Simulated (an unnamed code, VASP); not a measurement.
BN in VASP and in the unnamed code

POSCAR

```
BN
1.0
    0.0000000000     -1.8130010000     -1.8130010000
    0.0000000000      1.8130010000     -1.8130010000
    3.6260020000      0.0000000000      0.0000000000
B N
2 2
Direct
    0.5000000000      0.5000000000      0.4958632124
    0.0000000000      0.0000000000      0.0041367876
    0.0000000000      0.5000000000      0.2500000000
    0.5000000000      0.0000000000      0.7500000000
```

The input INCAR.step1:

```
PREC = Accurate
ENCUT = 1460
ISMEAR = 0
SIGMA = 0.05
LREAL = F
LASPH = T
NELM = 120
NBANDS = 16
GGA = PE
ALGO = Normal
EDIFF = 1E-5
LWAVE = T
LCHARG = F
GGA_COMPAT = F
```

The input INCAR.step2:

```
PREC = Accurate
ENCUT = 1460
EDIFF = 1E-6
ISMEAR = 0
SIGMA = 0.05
LREAL = F
LASPH = T
NELM = 120
ALGO = Normal
ISIF = 2
LWAVE = F
LCHARG = T
METAGGA = R2SCAN
LMIXTAU = T
LELF = T
LVHAR = T
NBANDS = 16
ISTART = 1
GGA_COMPAT = F
```

KPOINTS

```
Automatic mesh
0
Gamma
  10 10 6
```

Input for the unnamed code:

```yaml
crystal:
  lattice:
    - [0.0, -1.813001, -1.813001]
    - [0.0, 1.813001, -1.813001]
    - [3.626002, 0.0, 0.0]
  atoms:
    - { symbol: B, position: [0.5, 0.5, 0.4958632124] }
    - { symbol: B, position: [0.0, 0.0, 0.0041367876] }
    - { symbol: "N", position: [0.0, 0.5, 0.25] }
    - { symbol: "N", position: [0.5, 0.0, 0.75] }
basis:
  ecutwfc: 500
kpoints:
  mp_grid: { grid: [10, 10, 6] }
hamiltonian:
  xc: r2scan
scf:
  occupations: { method: gaussian, width: 0.05 }
output:
  forces: true
  stress: true
  eigenvalues: true
```

Change from the starting cell: mode 12 (1156.9 1/cm) frozen in, largest displacement +0.015 Å.

Alike in both runs: task single point; functional r2SCAN; k mesh 10 × 10 × 6; occupations gaussian, width 0.05 eV; no spin polarisation.

```csv
,VASP,unnamed code
version,VASP 6.6.1,unnamed code
potentials or method,"VASP PAW PBE potentials, release 64 (B_h, N_h)","scalar-relativistic, plane waves, PAW"
plane-wave cutoff (eV),1460,500
valence electrons in the cell,16,16
```

|  | VASP | unnamed code | unnamed code less VASP |
| --- | --- | --- | --- |
| gap on the k mesh at the Fermi level (eV) | 4.71 | 4.72 | +0.005 |
| least direct gap on the mesh (eV) | 4.97 | 4.97 | +0.005 |
| pressure (GPa) | -5.5 | -5.1 | +0.47 |
| traceless stress, the component that is largest in VASP (GPa) | -0.13 | -0.13 | -0.001 |
| rms of the force components (eV/Å) | 0.326 | 0.326 | 0.0000 |

VASP's potentials were made for PBE, not for r2SCAN. Atom by atom the forces differ by 0.000 eV/Å (rms over components).

How long it took:

- unnamed code: 5.9 s of wall time on 2 threads of an Intel Xeon at 2.5 GHz (Skylake/Cascade Lake), started by `dft run input.yaml --threads 2 --pin off --max-ram 5120MiB --backend cpu --events-out ev --progress --plain --runs-dir out`.

Each run was timed once on a host shared with other jobs, which can slow it. A run may also have computed things that aren't shown. The unnamed code was a development build.
